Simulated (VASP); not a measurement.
A run of VASP 6.6.1 is set up as follows.

Contents of POSCAR:

```
Si3Ge
1.0
    3.8880966177      0.0000000000      0.0000000000
    0.0000000000      3.8880966177      0.0000000000
    0.0000000000      0.0000000000      5.4836775972
Si Ge
3 1
Direct
    0.5000000000      0.0000000000      0.7548774920
    0.5000000000      0.5000000000      0.0000000000
    0.0000000000      0.5000000000      0.2451225080
    0.0000000000      0.0000000000      0.5000000000
```

The input INCAR.step1:

```
PREC     = Accurate       # precision mode
ENCUT    = 500            # plane-wave cutoff, eV
EDIFF    = 1E-8           # SCF threshold, eV
ISMEAR   = 0              # smearing method
SIGMA    = 0.01           # smearing width, eV
LREAL    = F              # projectors in reciprocal space
LASPH    = T              # aspherical terms in the spheres
NELM     = 100            # most SCF steps
ALGO     = Normal         # electronic algorithm
LWAVE    = T              # write WAVECAR
LCHARG   = F              # write CHGCAR
```

File INCAR.step2:

```
PREC     = Accurate       # precision mode
ENCUT    = 500            # plane-wave cutoff, eV
EDIFF    = 1E-8           # SCF threshold, eV
ISMEAR   = 0              # smearing method
SIGMA    = 0.01           # smearing width, eV
LREAL    = F              # projectors in reciprocal space
LASPH    = T              # aspherical terms in the spheres
NELM     = 1              # most SCF steps
ALGO     = Exact          # electronic algorithm
LWAVE    = T              # write WAVECAR
LCHARG   = F              # write CHGCAR
NBANDS   = 43             # bands
LOPTICS  = T              # frequency-dependent dielectric function
ISTART   = 1
```

File INCAR.step3:

```
PREC     = Accurate       # precision mode
ENCUT    = 500            # plane-wave cutoff, eV
EDIFF    = 1E-8           # SCF threshold, eV
ISMEAR   = 0              # smearing method
SIGMA    = 0.01           # smearing width, eV
LREAL    = F              # projectors in reciprocal space
LASPH    = T              # aspherical terms in the spheres
ALGO     = EVGW0          # electronic algorithm
LWAVE    = F              # write WAVECAR
LCHARG   = F              # write CHGCAR
NELMGW   = 1            
NBANDS   = 43             # bands
ENCUTGW  = 60.0           # cutoff of the response function
NOMEGA   = 48             # frequency points
PRECFOCK = Fast         
ISTART   = 1            
NBANDSGW = 21
```

File KPOINTS:

```
regular mesh
0
Gamma
  2 2 2
```

Potentials or basis: VASP PAW LDA potentials, release 64 (Si_GW, Ge_d_GW).

The run is started by

```sh
$ cat potpaw_LDA.64/Si_GW/POTCAR potpaw_LDA.64/Ge_d_GW/POTCAR > POTCAR
$ cp INCAR.step1 INCAR
$ mpirun -np 1 vasp_std > vasp.out
$ cp INCAR.step2 INCAR
$ mpirun -np 1 vasp_std > vasp.out
$ cp INCAR.step3 INCAR
$ mpirun -np 1 vasp_std > vasp.out
```

**Question.** Predict the quasiparticle gap.

**Answer.** 0.51 eV.

**Question.** Predict the least direct quasiparticle gap.

**Answer.** 0.76 eV.

**Question.** What does it give for the band gap on the k mesh, mean-field level?

**Answer.** 0.22 eV, indirect (least direct gap 0.43 eV).

Caveat: the k points lie up to 0.81 Å⁻¹ apart; bands, screening cutoff and mesh are small and nothing is extrapolated, so the quasiparticle values aren't converged. A k mesh can miss the band edges.

Time and hardware: the VASP run behind this (4 atoms in its input) took 1.7 min (wall time) on one MPI rank of Intel Xeon Platinum 8559C (Emerald Rapids). The host was shared, so the time is rough.
